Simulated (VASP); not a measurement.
# BAs: single point with PBE+D3(BJ)

The system is BAs, a slab with vacuum.

```
CELL_PARAMETERS angstrom
3.37526 0.00000 0.00000
-1.68763 2.92306 0.00000
0.00000 0.00000 17.50000
ATOMIC_POSITIONS crystal
B 0.33333 0.66667 0.25714
B 0.33333 0.66667 0.46171
As 0.66667 0.33333 0.25714
As 0.66667 0.33333 0.46171
```

```yaml
Program: VASP 6.6.1
Task: single point
Functional: PBE
Dispersion: D3(BJ)
Potentials_or_basis: VASP PAW PBE potentials, release 64 (B, As)
Cutoff: 420 eV
k_mesh: 9 × 9 × 1
Occupations: gaussian, width 0.05 eV
Spin: no spin polarisation
Dipole_correction: yes
Further_INCAR_settings: ALGO = Normal; EDIFF = 1e-06; NBANDS = 16; NELMDL = -8
```

```yaml
Largest_force: 0.214 eV/Å
Band_gap_on_the_k_mesh: 0.53 eV (least direct gap 0.58 eV)
Dispersion_energy_per_atom: -0.189 eV
```

Forces in eV/Å, atoms in the order of the input:
```
B    0.000  0.000 -0.159
B    0.000  0.000  0.159
As   0.000  0.000 -0.214
As   0.000  0.000  0.214
```

Levels at points of the mesh, in eV from the valence-band top:
| k point | band 4 | band 5 | band 6 | band 7 | band 8 | band 9 | band 10 | band 11 | band 12 | band 13 |
| --- | --- | --- | --- | --- | --- | --- | --- | --- | --- | --- |
| (0.00, 0.00, 0.00) | -3.34 | -1.75 | -1.75 | -1.64 | -1.64 | 3.37 | 3.69 | 3.85 | 4.34 | 4.55 |

Wall time 43 s on 1 thread of Intel(R) Xeon(R) Processor (Emerald Rapids), on a shared host, peak memory 0.24 GiB.

Caveat: semilocal functionals underestimate gaps, and a narrow one can read as zero.
